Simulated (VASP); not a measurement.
# TaAs (I4_1md) in VASP: notebook, part 2 of 2

VASP 6.6.1. Earlier steps stand in the parts before.

## (4) Single point, PBEsol

This run uses another cell than the first one, of 16.23 Å³/atom.

File INCAR:

```
SYSTEM = TaAs
PREC = Accurate
ENCUT = 520
EDIFF = 1E-6
ISMEAR = -1
SIGMA = 0.05
LREAL = .FALSE.
LASPH = .TRUE.
NELM = 60
ALGO = Normal
ISIF = 2
LWAVE = .FALSE.
LCHARG = .TRUE.
GGA = PS
LELF = .TRUE.
LVHAR = .TRUE.
NBANDS = 24
```

File KPOINTS:

```
regular mesh
0
G
  11 11 11
  0 0 0
```

File POSCAR:

```
TaAs
1.0
   -1.6923571800      1.6923571800      5.6654390553
    1.6923571800     -1.6923571800      5.6654390553
    1.6923571800      1.6923571800     -5.6654390553
Ta As
2 2
Direct
    0.5006958065      0.5006958065      0.0000000000
    0.2506958065      0.7506958065      0.5000000000
    0.0819036135      0.0819036135      0.0000000000
    0.8319036135      0.3319036135      0.5000000000
```

Potentials or basis: VASP PAW PBE potentials, release 64 (Ta_pv, As).

Run with:

```sh
$ cat potpaw_PBE.64/Ta_pv/POTCAR potpaw_PBE.64/As/POTCAR > POTCAR
$ mpirun -np 1 vasp_std > vasp.out
```

OUTCAR:

```text
SYSTEM = TaAs
   PREC = Accurate
   ENCUT = 520
   EDIFF = 1E-6
   ISMEAR = -1
   LREAL = .FALSE.
   LASPH = .TRUE.
   NELM = 60
   ISIF = 2
   GGA = PS

 ion  position               nearest neighbor table
   1  0.501  0.501  0.000-   4 2.55   4 2.55   3 2.56   3 2.56   3 2.56   3 2.56   2 3.30   2 3.30
                             2 3.30   2 3.30
   2  0.251  0.751  0.500-   3 2.55   3 2.55   4 2.56   4 2.56   4 2.56   4 2.56   1 3.30   1 3.30
                             1 3.30   1 3.30
   3  0.082  0.082  0.000-   2 2.55   2 2.55   1 2.56   1 2.56   1 2.56   1 2.56
[... 854 lines left out ...]
  -------------------------------------------------------------------------------------
  Total        4.4356808      4.4356808      4.3581777      0.0000000      0.0000000      0.0000000
  in kB      109.4947371    109.4947371    107.5815745      0.0000000      0.0000000      0.0000000
  external PRESSURE =     108.8570162 kB  Pullay stress =       0.0000000 kB

 VOLUME and BASIS-vectors are now :
 -----------------------------------------------------------------------------
  energy-cutoff  :      520.00
  volume of cell :       64.90
      direct lattice vectors                 reciprocal lattice vectors
    -1.692357180  1.692357180  5.665439055     0.000000000  0.295445906  0.088254413
     1.692357180 -1.692357180  5.665439055     0.295445906  0.000000000  0.088254413
     1.692357180  1.692357180 -5.665439055     0.295445906  0.295445906  0.000000000

 POSITION                                       TOTAL-FORCE (eV/Angst)
 -----------------------------------------------------------------------------------
      0.00000      0.00000      5.67332        -0.000000     -0.000000      0.001919
      1.69236      0.00000      2.84060         0.000000      0.000000      0.001919
      0.00000      0.00000      0.92804        -0.000000     -0.000000     -0.001919
     -0.00000      1.69236      3.76076         0.000000      0.000000     -0.001919
 -----------------------------------------------------------------------------------
    total drift:                                0.000000      0.000000     -0.000947

  FREE ENERGIE OF THE ION-ELECTRON SYSTEM (eV)
  ---------------------------------------------------
  free  energy   TOTEN  =       -37.6170078135 eV

  energy  without entropy=      -37.6126365187  energy(sigma->0) =      -37.61482217
```

stdout:

```text
POSCAR found type information on POSCAR TaAs
 POSCAR found :  2 types and       4 ions
 scaLAPACK will be used
 -----------------------------------------------------------------------------
|                                                                             |
|                                                                             |
|     You enforced a specific xc type in the INCAR file but a different       |
|     I HOPE YOU KNOW WHAT YOU ARE DOING!                                     |
|                                                                             |
 -----------------------------------------------------------------------------

 LDA part: xc-table for (Slater+PW92), standard interpolation
 POSCAR, INCAR and KPOINTS ok, starting setup
 FFT: planning ... GRIDC
 FFT: planning ... GRID_SOFT
 FFT: planning ... GRID
 WAVECAR not read
 entering main loop
```

It took 4.6 min on 1 thread of AMD EPYC 9R45 (Zen 5), shared host; peak memory 0.4 GiB.

What came out:

* Free energy: -37.6170 eV
* Pressure: 10.9 GPa

Stress tensor (GPa, compression positive):
```
10.95  0.00  0.00
 0.00 10.95  0.00
 0.00  0.00 10.76
```

Levels at points of the mesh, in eV from the Fermi level:
```csv
k point,band 14,band 15,band 16,band 17,band 18,band 19
"(0.00, 0.00, 0.00)",-2.04,-1.69,-1.69,0.91,1.70,2.62
```

Caveat: the cell stands under pressure; the PAW data sets were made with another functional, which shifts forces and pressure a little; spin-orbit coupling is left out, which moves the levels of the heavy elements.

## (5) Single point, PBEsol

This run uses another cell than the first one, of 16.60 Å³/atom.

File INCAR:

```
ALGO = Normal
EDIFF = 1E-6
ENCUT = 520
GGA = PS
ISIF = 2
ISMEAR = -1
LASPH = T
LCHARG = T
LELF = T
LREAL = F
LVHAR = T
LWAVE = F
NBANDS = 24
NELM = 60
PREC = Accurate
SIGMA = 0.05
```

File KPOINTS:

```
k-points
0
Gamma
  11 11 11
```

File POSCAR:

```
TaAs
1.0
   -1.7027927648      1.7027927648      5.7253928426
    1.7027927648     -1.7027927648      5.7253928426
    1.7027927648      1.7027927648     -5.7253928426
Ta As
2 2
Direct
    0.5004983558      0.5004983558      0.0000000000
    0.2504983558      0.7504983558      0.5000000000
    0.0821010642      0.0821010642      0.0000000000
    0.8321010642      0.3321010642      0.5000000000
```

Run with:

```sh
$ cat potpaw_PBE.64/Ta_pv/POTCAR potpaw_PBE.64/As/POTCAR > POTCAR
$ mpirun -np 1 vasp_std > vasp.out
```

Run time: 5 min. Hardware: 1 thread of AMD EPYC 9R45 (Zen 5), shared host; peak memory 0.4 GiB.

It converged, with:

```yaml
Free_energy: -37.6945 eV
Pressure: 5.8 GPa
Largest_force: 0.005 eV/Å
Band_gap_on_the_k_mesh: zero (filled and empty bands overlap)
```

Forces on the atoms (eV/Å):
```
Ta   0.000  0.000  0.005
Ta   0.000  0.000  0.005
As   0.000  0.000 -0.005
As   0.000  0.000 -0.005
```

Stress tensor (GPa, compression positive):
```
5.81 0.00 0.00
0.00 5.81 0.00
0.00 0.00 5.67
```

Levels at points of the mesh, in eV from the Fermi level:
```
           k point  band 13  band 14  band 15  band 16  band 17  band 18  band 19  band 20
(0.00, 0.00, 0.00)    -2.48    -2.00    -1.67    -1.67     0.91     1.66     2.53     3.26
```

Caveat: the cell stands under pressure; the PAW data sets were made with another functional, which shifts forces and pressure a little; spin-orbit coupling is left out, which moves the levels of the heavy elements.

## (6) Summary

| cell | gap on the mesh (eV) | pressure (GPa) |
| --- | --- | --- |
| a = 5.948 Å, angles 147.6, 147.6, 46.5°, 4 atoms, atomic positions A | 0.06 | 31.4 |
| a = 6.042 Å, angles 147.8, 147.8, 46.1°, 4 atoms, atomic positions A | 0.06 | 21.2 |
| a = 6.150 Å, angles 148.1, 148.1, 45.8°, 4 atoms, atomic positions B | - | 10.9 |
| a = 6.211 Å, angles 148.2, 148.2, 45.6°, 4 atoms, atomic positions B | none | 5.8 |

Alike in all rows: task single point; level PBEsol; potentials or basis VASP PAW PBE potentials, release 64 (Ta_pv, As); no spin polarisation; k mesh 11 × 11 × 11; cutoff (eV) 520; smearing fermi-dirac 0.05 eV.

Caveats: the cell stands under pressure; the PAW data sets were made with another functional, which shifts forces and pressure a little; spin-orbit coupling is left out, which moves the levels of the heavy elements; an odd mesh through Γ misses points on the zone boundary, where band edges can lie (at least some runs).

Total energies depend on the potentials used, so only differences within one code and one set of settings carry meaning.
